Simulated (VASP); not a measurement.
# Mg in VASP: further runs

The runs below take Mg through electric field gradients, with LDA.

All numbers are computed with VASP 6.6.1; they aren't measurements. Logs are shortened: lines on timing, memory, paths and dates and some standing lists are left out, and cuts for length are marked.

### 1 The cell of the first run

The structure is tetragonal, space group I4/mmm (No. 139). The conventional cell has a = 3.142 Å, b = 3.142 Å, c = 4.489 Å, α = 90.00°, β = 90.00°, γ = 90.00°. Within 4.1 Å of Mg (site symmetry 4/mmm) lie 12 Mg at 3.14 to 3.16 Å.

This isn't the form of Mg at room conditions, which is hcp.

### 2 Electric field gradients, LDA (equal xx and yy strain of -1 %)

Input file INCAR:

```
SYSTEM = Mg
  PREC = Accurate
  ENCUT = 520
  EDIFF = 1E-8
  ISMEAR = -1
  SIGMA = 0.03
  LREAL = .FALSE.
  LASPH = .TRUE.
  NELM = 120
  ALGO = Normal
  ISIF = 2
  LWAVE = .FALSE.
  LCHARG = .FALSE.
  GGA = CA
  LEFG = .TRUE.
  NBANDS = 7
  GGA_COMPAT = .FALSE.
```

Input file KPOINTS:

```
Automatic mesh
0
G
  16 16 16
  0 0 0
```

Input file POSCAR:

```
Mg
1.0
    0.0000000000      2.2218134400      2.2442560000
    2.2218134400      0.0000000000      2.2442560000
    2.2218134400      2.2218134400      0.0000000000
Mg
1
Direct
    0.0000000000      0.0000000000      0.0000000000
```

Potentials or basis: VASP PAW LDA potentials, release 64 (Mg).

On the command line:

```
> cat potpaw_LDA.64/Mg/POTCAR > POTCAR
> mpirun -np 1 vasp_std > vasp.out
```

OUTCAR:

```text
SYSTEM = Mg
   PREC = Accurate
   ENCUT = 520
   EDIFF = 1E-8
   ISMEAR = -1
   LREAL = .FALSE.
   LASPH = .TRUE.
   NELM = 120
   ISIF = 2
   GGA = CA

 ion  position               nearest neighbor table
   1  0.000  0.000  0.000-

  LATTYP: Found a body centered tetragonal cell.
 ALAT       =     3.1421186999
 C/A-ratio  =     1.4284985479

  Lattice vectors:

 A1 = (  -2.2218134400,   0.0000000000,   2.2442560000)
 A2 = (   2.2218134400,   0.0000000000,   2.2442560000)
 A3 = (   0.0000000000,   2.2218134400,  -2.2442560000)

Analysis of symmetry for initial positions (statically):
=====================================================================
 Subroutine PRICEL returns:
 Original cell was already a primitive cell.

 Routine SETGRP: Setting up the symmetry group for a
 body centered tetragonal supercell.

 Subroutine GETGRP returns: Found 16 space group operations
 (whereof 16 operations were pure point group operations)
 out of a pool of 16 trial point group operations.

The static configuration has the point symmetry D_4h.

Analysis of symmetry for dynamics (positions and initial velocities):
=====================================================================
 Subroutine PRICEL returns:
 Original cell was already a primitive cell.

 Routine SETGRP: Setting up the symmetry group for a
 body centered tetragonal supercell.

 Subroutine GETGRP returns: Found 16 space group operations
 (whereof 16 operations were pure point group operations)
 out of a pool of 16 trial point group operations.

The dynamic configuration has the point symmetry D_4h.

 Subroutine INISYM returns: Found 16 space group operations
 (whereof 16 operations are pure point group operations),
 and found     1 'primitive' translations

----------------------------------------------------------------------------------------

                                     Primitive cell

  volume of cell :      22.1573

  direct lattice vectors                    reciprocal lattice vectors
     0.000000000  2.221813440  2.244256000    -0.225041397  0.225041397  0.222790983
     2.221813440  0.000000000  2.244256000     0.225041397 -0.225041397  0.222790983
     2.221813440  2.221813440  0.000000000     0.225041397  0.225041397 -0.222790983

  length of vectors
     3.158027859  3.158027859  3.142118700     0.388488201  0.388488201  0.388488201

  position of ions in fractional coordinates (direct lattice)
     0.000000000  0.000000000  0.000000000

  ion indices of the primitive-cell ions
   primitive index   ion index
                 1           1

----------------------------------------------------------------------------------------

 KPOINTS: Automatic mesh

Automatic generation of k-mesh.
 Grid dimensions read from file:
 generate k-points for:   16   16   16

 Generating k-lattice:

  Cartesian coordinates                     Fractional coordinates (reciprocal lattice)
    -0.014065087  0.014065087  0.013924436     0.062500000  0.000000000  0.000000000
     0.014065087 -0.014065087  0.013924436     0.000000000  0.062500000  0.000000000
     0.014065087  0.014065087 -0.013924436     0.000000000  0.000000000  0.062500000

  Length of vectors
     0.024280513  0.024280513  0.024280513

  Shift w.r.t. Gamma in fractional coordinates (k-lattice)
     0.000000000  0.000000000  0.000000000

 Subroutine IBZKPT returns following result:
 ===========================================

 Found    349 irreducible k-points:

 Following reciprocal coordinates:
            Coordinates               Weight
  0.000000  0.000000  0.000000      1.000000
  0.062500 -0.000000  0.000000      8.000000
  0.125000 -0.000000  0.000000      8.000000
  0.187500 -0.000000  0.000000      8.000000
  0.250000 -0.000000  0.000000      8.000000
  0.312500  0.000000  0.000000      8.000000
[... 16 lines left out ...]
 -0.125000  0.062500  0.000000      8.000000
 -0.062500  0.062500  0.000000      4.000000
 [... further k-points ...]
   k-points           NKPTS =    349   k-points in BZ     NKDIM =    349   number of bands    NBANDS=      7
   number of dos      NEDOS =    301   number of ions     NIONS =      1
   total plane-waves  NPLWV =  13824
   dimension x,y,z NGX =    24 NGY =   24 NGZ =   24
   dimension x,y,z NGXF=    48 NGYF=   48 NGZF=   48
   ions per type =               1
   NGX,Y,Z   is equivalent  to a cutoff of  12.63, 12.63, 12.70 a.u.
   NGXF,Y,Z  is equivalent  to a cutoff of  25.27, 25.27, 25.40 a.u.
 SYSTEM =  Mg
   PREC   = accura    normal or accurate (medium, high low for compatibility)
   ISTART =      0    job   : 0-new  1-cont  2-samecut
   ICHARG =      2    charge: 1-file 2-atom 10-const
   ISPIN  =      1    spin polarized calculation?
   LNONCOLLINEAR =      F non collinear calculations
   LSORBIT =      F    spin-orbit coupling
   LASPH  =      T    aspherical Exc in radial PAW
   ENCUT  =  520.0 eV  38.22 Ry    6.18 a.u.   5.87  5.87  5.84*2*pi/ulx,y,z
   NELM   =    120;   NELMIN=  2; NELMDL= -5     # of ELM steps
   EDIFF  = 0.1E-07   stopping-criterion for ELM
   LREAL  =      F    real-space projection
   EDIFFG = 0.1E-06   stopping-criterion for IOM
   NSW    =      0    number of steps for IOM
   IBRION =     -1    ionic relax: 0-MD 1-quasi-New 2-CG
   NFREE  =      0    steps in history (QN), initial steepest desc. (CG)
   ISIF   =      2    stress and relaxation
   ISYM   =      2    0-nonsym 1-usesym 2-fastsym
   POTIM  = 0.5000    time-step for ionic-motion
   TEBEG  =    0.0;   TEEND  =   0.0 temperature during run
   PSTRESS=    0.0 pullay stress
   NELECT =       2.0000    total number of electrons
   NUPDOWN=      -1.0000    fix difference up-down
   EMIN   =  10.00;   EMAX   =-10.00  energy-range for DOS
   EFERMI =   0.00;   METHOD = LEGACY
   ISMEAR =    -1;   SIGMA  =   0.03  broadening in eV -4-tet -1-fermi 0-gaus
   EFERMI_NEDOS =   21; number of points for ismear=-14 and -15
   IALGO  =     38    algorithm
   IMIX   =      4    mixing-type and parameters
     AMIX     =   0.40;   BMIX     =  1.00
     AMIX_MAG =   1.60;   BMIX_MAG =  1.00
  volume/ion in A,a.u.               =      22.16       149.53
  Fermi-wavevector in a.u.,A,eV,Ry     =   0.734366  1.387750  7.337524  0.539293
  Thomas-Fermi vector in A             =   1.827301
   LORBIT       =      0    0 simple, 1 ext, 2 COOP (PROOUT), +10 PAW based schemes
   GGA     = CA    functional components
   LHFCALC =     F    Hartree Fock is set to
   AEXX    =    0.0000 exact exchange contribution
   IVDW    =     0    specifies the selected vdW correction
   LEPSILON=     F    determine dielectric tensor
   LRPA    =     F    only Hartree local field effects (RPA)
 non-spin polarized calculation
  energy-cutoff  :      520.00
  volume of cell :       22.16
 maximum number of plane-waves:       612
   NGX = 11   NGY = 11   NGZ = 11

 number of electron       2.0000000 magnetization

 Free energy of the ion-electron system (eV)
  ---------------------------------------------------
  ext. energy  EPLUGINS =         0.00000000
  ---------------------------------------------------
  free energy    TOTEN  =        -1.79377064 eV

  energy without entropy =       -1.79220935  energy(sigma->0) =       -1.79298999

 E-fermi :   2.6308     XC(G=0):  -8.7950

 val. band max:        2.6284636750   @ k =  -0.3125   0.3750   0.2500
 cond. band min:       2.6656387122   @ k =  -0.3750   0.1250   0.4375
 fundamental gap:      0.0371750372
 Fermi energy:         2.6308234908

 k-point     1 :       0.0000    0.0000    0.0000
  band No.  band energies     occupation
      1      -4.4180      2.00000
      2      15.1159      0.00000
      3      15.1926      0.00000
      4      15.1926      0.00000
      5      17.1478      0.00000
      6      17.1478      0.00000
      7      17.1723      0.00000

 k-point     2 :       0.0625   -0.0000    0.0000
  band No.  band energies     occupation
      1      -4.3292      2.00000
      2      13.7738      0.00000
      3      14.9336      0.00000
      4      14.9912      0.00000
      5      17.2504      0.00000
      6      17.4972      0.00000
      7      17.5206      0.00000
[... 201 lines left out ...]
 k-point    23 :      -0.1250    0.0625    0.0000
  band No.  band energies     occupation
      1      -3.8536      2.00000
      2      10.9955      0.00000
      3      12.8947      0.00000
      4      15.4361      0.00000
      5      17.5232      0.00000
      6      17.8508      0.00000
      7      18.2613      0.00000

 k-point    24 :      -0.0625    0.0625    0.0000
  band No.  band energies     occupation
      1      -4.1797      2.00000
      2      12.8412      0.00000
      3      13.6070      0.00000
      4      15.4238      0.00000
      5      17.3170      0.00000
      6      17.5885      0.00000
      7      18.1376      0.00000

 [... further k-points ...]

------------------------ aborting loop because EDIFF is reached ----------------------------------------

  FORCE on cell =-STRESS in cart. coord.  units (eV):
  Direction    XX          YY          ZZ          XY          YZ          ZX
  --------------------------------------------------------------------------------------
  -------------------------------------------------------------------------------------
  Total       -0.1417233     -0.1417233     -0.1173222      0.0000000      0.0000000      0.0000000
  in kB      -10.2478889    -10.2478889     -8.4834654      0.0000000      0.0000000      0.0000000
  external PRESSURE =      -9.6597477 kB  Pullay stress =       0.0000000 kB

 VOLUME and BASIS-vectors are now :
 -----------------------------------------------------------------------------
  energy-cutoff  :      520.00
  volume of cell :       22.16
      direct lattice vectors                 reciprocal lattice vectors
     0.000000000  2.221813440  2.244256000    -0.225041397  0.225041397  0.222790983
     2.221813440  0.000000000  2.244256000     0.225041397 -0.225041397  0.222790983
     2.221813440  2.221813440  0.000000000     0.225041397  0.225041397 -0.222790983

 POSITION                                       TOTAL-FORCE (eV/Angst)
 -----------------------------------------------------------------------------------
      0.00000      0.00000      0.00000        -0.000000      0.000000      0.000000
 -----------------------------------------------------------------------------------
    total drift:                               -0.000000      0.000000      0.000000

  FREE ENERGIE OF THE ION-ELECTRON SYSTEM (eV)
  ---------------------------------------------------
  free  energy   TOTEN  =        -1.7937706367 eV

  energy  without entropy=       -1.7922093509  energy(sigma->0) =       -1.79298999

 Electric field gradients (V/A^2)
---------------------------------------------------------------------
 ion       V_xx      V_yy      V_zz      V_xy      V_xz      V_yz
---------------------------------------------------------------------
   1       0.269     0.269    -0.537     0.000     0.000     0.000
---------------------------------------------------------------------

 Electric field gradients after diagonalization (V/A^2)
 (convention: |V_zz| > |V_xx| > |V_yy|)
----------------------------------------------------------------------
 ion       V_xx      V_yy      V_zz     asymmetry (V_yy - V_xx)/ V_zz
----------------------------------------------------------------------
   1       0.269     0.269    -0.537       0.000
----------------------------------------------------------------------

           NMR quadrupolar parameters

 Cq : quadrupolar parameter    Cq=e*Q*V_zz/h
 eta: asymmetry parameters     (V_yy - V_xx)/ V_zz
 Q  : nuclear electric quadrupole moment in mb (millibarn)
----------------------------------------------------------------------
 ion       Cq(MHz)       eta       Q (mb)
----------------------------------------------------------------------
   1      -0.001       0.000       1.000
----------------------------------------------------------------------
```

Wall time 30 s (1 thread of Intel Xeon 8481C, shared host); peak memory 0.17 GiB.

What came out:

```
Free energy                             : -1.7938 eV
Pressure                                : -1.0 GPa
Band gap on the k mesh                  : zero (bands 1 and 2 overlap by 2.81 eV)
Largest electric field gradient by atom : Mg -0.5 V/Å²
```

Stress tensor (GPa, compression positive):
```
-1.02  0.00  0.00
 0.00 -1.02  0.00
 0.00  0.00 -0.85
```

Electric field gradients, principal values (V/Å²):
| atom | least | middle | greatest (by size) |
| --- | --- | --- | --- |
| 1 Mg | 0.269 | 0.269 | -0.537 |

Caveat: the cell differs from its parent crystal (equal xx and yy strain of -1 %); without QUAD_EFG the Cq values of the log hold for a quadrupole moment of 1 mb, not for the nuclei.

(Continued in part 2 of 3.)

The gap in the log of VASP goes by the Fermi energy; the results here count the filled bands.